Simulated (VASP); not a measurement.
# Si14GeC16 (a cell with a defect) in VASP: further runs, part 4 of 4

VASP 6.6.1. The steps go on from the part before.

## 6. Single point, PBE0

Input file POSCAR:

```
Si14GeC16
1.0
    6.1879230300      0.0000000600      0.0000000000
   -3.0939615600      5.3588985100      0.0000000000
    0.0000000000      0.0000000000     10.1287833600
Si Ge C
14 1 16
Direct
    0.3292095800      0.1752288100      0.9382507200
   -0.0011304500      0.0046041900      0.1880236900
    0.3346451600      0.6719660200      0.9393727100
    0.1478904900      0.8016781400      0.4390231300
    0.0076936300      0.4945646700      0.6843296700
    0.0050074100      0.4946444400      0.1880958000
    0.8293400400      0.1681269100      0.9394990900
    0.6928002600      0.3487201800      0.4410908600
    0.4980097200      0.0068866000      0.6881253500
    0.4909478300      0.0084457500      0.1898444600
    0.8355763900      0.6657285000      0.9392355400
    0.6389328400      0.8486419300      0.4235998300
    0.5197481200      0.5165812400      0.6916035800
    0.4933051500      0.4992510000      0.1882147700
   -0.0095180100     -0.0097880000      0.6850331800
    0.3393719100      0.1819405700      0.7448991600
    0.1691027600      0.3285162300      0.2162642500
   -0.1049544100     -0.1461628900      0.5068015300
   -0.0072228400     -0.0040420800     -0.0030416600
    0.3428799600      0.6765663100      0.7493455500
    0.1584428600      0.8285422800      0.2507382000
    0.0139408600      0.4836252000      0.5061436200
    0.0006339200      0.5012525600     -0.0004285900
    0.8230355700      0.1672100000      0.7517915100
    0.6712735800      0.3416725200      0.2520446700
    0.4800562900      0.0144384500      0.4971023800
    0.4932045400      0.0081577700      0.0000758300
    0.8399613700      0.6526983400      0.7616468500
    0.6556288300      0.8405808900      0.2425984900
    0.6364800900      0.5975751100      0.5149938800
    0.5060434100      0.5088956600     -0.0014035400
```

Input file INCAR.step1:

```
ALGO     = Normal         # electronic algorithm
EDIFF    = 1E-5           # SCF threshold, eV
ENCUT    = 520            # plane-wave cutoff, eV
GGA      = PE             # functional
GGA_COMPAT= False        
ISIF     = 2              # what is computed and relaxed
ISMEAR   = -1             # smearing method
LASPH    = True           # aspherical terms in the spheres
LCHARG   = False          # write CHGCAR
LREAL    = Auto         
LWAVE    = True           # write WAVECAR
NBANDS   = 88             # bands
NELECT   = 136.0        
NELM     = 120            # most SCF steps
PREC     = Accurate       # precision mode
SIGMA    = 0.01           # smearing width, eV
```

Input file INCAR.step2:

```
AEXX     = 0.25           # exact-exchange fraction
ALGO     = Normal         # electronic algorithm
EDIFF    = 1E-6           # SCF threshold, eV
ENCUT    = 520            # plane-wave cutoff, eV
GGA      = PE             # functional
GGA_COMPAT= False        
ISIF     = 2              # what is computed and relaxed
ISMEAR   = -1             # smearing method
ISTART   = 1            
LASPH    = True           # aspherical terms in the spheres
LCHARG   = False          # write CHGCAR
LHFCALC  = True           # exact exchange
LREAL    = Auto         
LWAVE    = False          # write WAVECAR
NBANDS   = 88             # bands
NELECT   = 136.0        
NELM     = 120            # most SCF steps
PREC     = Accurate       # precision mode
PRECFOCK = Fast         
SIGMA    = 0.01           # smearing width, eV
```

Input file KPOINTS:

```
k-points
0
Gamma
  1 1 1
```

Potentials or basis: VASP PAW PBE potentials, release 64 (Si, Ge_d, C).

The run is started by

```sh
cat potpaw_PBE.64/Si/POTCAR potpaw_PBE.64/Ge_d/POTCAR potpaw_PBE.64/C/POTCAR > POTCAR
cp INCAR.step1 INCAR
mpirun -np 1 vasp_gam > vasp.out
cp INCAR.step2 INCAR
mpirun -np 1 vasp_gam > vasp.out
```

OUTCAR:

```text
AEXX = 0.25
   EDIFF = 1E-6
   ENCUT = 520
   GGA = PE
   ISIF = 2
   ISMEAR = -1
   ISTART = 1
   LASPH = True
   LHFCALC = True
   LREAL = Auto
   NELECT = 136.0
   NELM = 120
   PREC = Accurate
   PRECFOCK = Fast

 ion  position               nearest neighbor table
   1  0.329  0.175  0.938-  27 1.88  31 1.89  19 1.90  16 1.96   3 3.06  14 3.07   7 3.07  11 3.09
                             2 3.09  10 3.10  13 3.10  11 3.10   9 3.11   7 3.12   3 3.13
   2  0.999  0.005  0.188-  17 1.76  21 1.91  29 1.92  19 1.94   6 3.01  10 3.03  14 3.06  12 3.07
                             7 3.09   1 3.09  11 3.11  14 3.13
   3  0.335  0.672  0.939-  31 1.89  23 1.89  27 1.90  20 1.93   1 3.06   7 3.07  11 3.07   6 3.08
                            14 3.08  13 3.10  10 3.11   9 3.11  11 3.12   7 3.12   5 3.12   1 3.13
   4  0.148  0.802  0.439-  22 1.84  18 1.88  26 1.90  21 1.91   8 2.81  12 2.91   5 2.98   6 3.03
                            10 3.13
   5  0.008  0.495  0.684-  22 1.81  24 1.89  28 1.91  20 1.92   4 2.98   8 2.99   9 3.09  13 3.09
                            13 3.10   9 3.10   7 3.12   3 3.12
   6  0.005  0.495  0.188-  17 1.79  21 1.90  25 1.90  23 1.91  14 3.01   2 3.01   4 3.03   8 3.06
                             7 3.07   3 3.08  10 3.10  10 3.10  11 3.11
   7  0.829  0.168  0.939-  23 1.89  19 1.89  24 1.90  27 1.90  11 3.06   3 3.07   6 3.07   1 3.07
                             2 3.09   9 3.10   1 3.12  10 3.12   3 3.12   5 3.12  11 3.13
   8  0.693  0.349  0.441-  22 1.85  30 1.89  26 1.90  25 1.92   4 2.81  12 2.95   5 2.99   6 3.06
                             9 3.10  13 3.13  10 3.14
   9  0.498  0.007  0.688-  24 1.86  20 1.88  16 1.88  26 1.94   5 3.09  13 3.09  13 3.10   7 3.10
                             8 3.10   5 3.10   1 3.11   3 3.11  12 3.12
  10  0.491  0.008  0.190-  29 1.86  21 1.89  25 1.90  27 1.92  12 2.89  14 3.03   2 3.03   6 3.10
                             1 3.10   6 3.10   3 3.11   7 3.12   4 3.13   8 3.14
  11  0.836  0.666  0.939-  28 1.80  19 1.86  31 1.87  23 1.87  13 3.03   7 3.06   3 3.07   1 3.09
                             1 3.10   2 3.11   6 3.11  14 3.12   3 3.12   7 3.13
  12  0.639  0.849  0.424-  18 1.78  30 1.80  29 1.84  26 1.89  10 2.89   4 2.91   8 2.95  14 3.04
                             2 3.07   9 3.12
  13  0.520  0.517  0.692-  28 1.86  16 1.87  20 1.90  30 1.90  15 2.92  11 3.03   9 3.09   5 3.09
                             1 3.10   5 3.10   9 3.10   3 3.10   8 3.13
  14  0.493  0.499  0.188-  17 1.76  29 1.91  25 1.91  31 1.92   6 3.01  10 3.03  12 3.04   2 3.06
[... 229 lines left out ...]
  energy-cutoff  :      520.00
  volume of cell :      335.88
 maximum number of plane-waves:      4519
 NGX is ok and might be reduce to    48
  NGX = 24; NGY = 24; NGZ = 40

 number of electron     135.9999997 magnetization

 Free energy of the ion-electron system (eV)
  ---------------------------------------------------
  ext. energy  EPLUGINS =         0.00000000
  ---------------------------------------------------
  free energy    TOTEN  =      -248.55886003 eV

  energy without entropy =     -248.55886003  energy(sigma->0) =     -248.55886003

 E-fermi :   7.9449     XC(G=0):  -8.7721

 val. band max:        7.6726147415   @ k =   0.0000   0.0000   0.0000
 cond. band min:      10.2285238611   @ k =   0.0000   0.0000   0.0000
 fundamental gap:      2.5559091196
 Fermi energy:         7.9449254425

 k-point     1 :       0.0000    0.0000    0.0000
  band No.  band energies     occupation
      1     -20.5601      2.00000
      2     -20.5528      2.00000
      3     -20.5368      2.00000
      4     -20.5029      2.00000
      5     -20.4629      2.00000
      6     -10.7833      2.00000
[... 72 lines left out ...]
     79      13.1072      0.00000
     80      13.4073      0.00000
 [bands above 80 left out]

------------------------ aborting loop because EDIFF is reached ----------------------------------------

  FORCE on cell =-STRESS in cart. coord.  units (eV):
  Direction    XX          YY          ZZ          XY          YZ          ZX
  --------------------------------------------------------------------------------------
  -------------------------------------------------------------------------------------
  Total       32.7239356     29.0209556     13.1304939     -3.5566366      0.5041539      2.0568601
  in kB      156.0983783    138.4345749     62.6345446    -16.9657225      2.4048942      9.8115500
  external PRESSURE =     119.0558326 kB  Pullay stress =       0.0000000 kB

 VOLUME and BASIS-vectors are now :
 -----------------------------------------------------------------------------
  energy-cutoff  :      520.00
  volume of cell :      335.88
      direct lattice vectors                 reciprocal lattice vectors
     6.187923030  0.000000060  0.000000000     0.161605112  0.093302757  0.000000000
    -3.093961560  5.358898510  0.000000000    -0.000000002  0.186605511  0.000000000
     0.000000000  0.000000000 10.128783360     0.000000000  0.000000000  0.098728541

 POSITION                                       TOTAL-FORCE (eV/Angst)
 -----------------------------------------------------------------------------------
      1.49497      0.93903      9.50334        -0.005468      0.000452      0.037871
      6.16668      0.02467      1.90445        -0.025579      0.185769      0.056337
     -0.00828      3.60100      9.51470        -0.025234     -0.023228      0.074214
     -1.56523      4.29611      4.44677        -0.060244     -0.085444      0.096308
     -1.48256      2.65032      6.93143        -0.100623      0.047829     -0.080310
     -1.49943      2.65075      1.90518         0.161462     -0.091373      0.010835
[... 23 lines left out ...]
      2.08962      3.20234      5.21626        -0.027307      0.104391     -0.053776
      1.55685      2.72712     10.11457         0.055257     -0.005237     -0.067743
 -----------------------------------------------------------------------------------
    total drift:                                0.019016     -0.012301      0.013474

  FREE ENERGIE OF THE ION-ELECTRON SYSTEM (eV)
  ---------------------------------------------------
  free  energy   TOTEN  =      -248.5588600312 eV

  energy  without entropy=     -248.5588600312  energy(sigma->0) =     -248.55886003
```

Run time: 3.9 min. Hardware: 1 thread of Intel Xeon 8481C, shared host; peak memory 0.48 GiB.

What came out:

```yaml
Free_energy: -248.5589 eV
Largest_force: 0.319 eV/Å
```

Forces in eV/Å, atoms in the order of the input:
```
Si  -0.005  0.000  0.038
Si  -0.026  0.186  0.056
Si  -0.025 -0.023  0.074
Si  -0.060 -0.085  0.096
Si  -0.101  0.048 -0.080
Si   0.161 -0.091  0.011
Si   0.011  0.033  0.071
Si   0.051  0.078  0.093
Si   0.005  0.007 -0.032
Si   0.061 -0.037  0.015
Si   0.019 -0.010 -0.014
Si   0.217 -0.100  0.211
Si   0.116  0.087 -0.011
Si  -0.165 -0.070  0.038
Ge  -0.044 -0.148  0.056
C   -0.072 -0.059 -0.073
C   -0.024  0.011 -0.131
C   -0.113  0.029  0.111
C    0.035 -0.040 -0.071
C   -0.008 -0.018 -0.016
C    0.013 -0.007 -0.087
C   -0.111  0.067  0.108
C   -0.046  0.026 -0.053
C    0.097 -0.046 -0.087
C   -0.013 -0.006 -0.102
C    0.039 -0.014 -0.005
C    0.006  0.006 -0.054
C   -0.052  0.094 -0.027
C    0.007 -0.015 -0.015
C   -0.027  0.104 -0.054
C    0.055 -0.005 -0.068
```

Caveat: the k points lie up to 1.17 Å⁻¹ apart, too coarse for converged energies, forces and pressures; the cell carries a net charge on a neutralising background, which shifts energy and pressure; the cell is charged against a uniform background, so pressure and absolute levels hang on convention; the PAW data sets were made with another functional, which shifts forces and pressure a little.
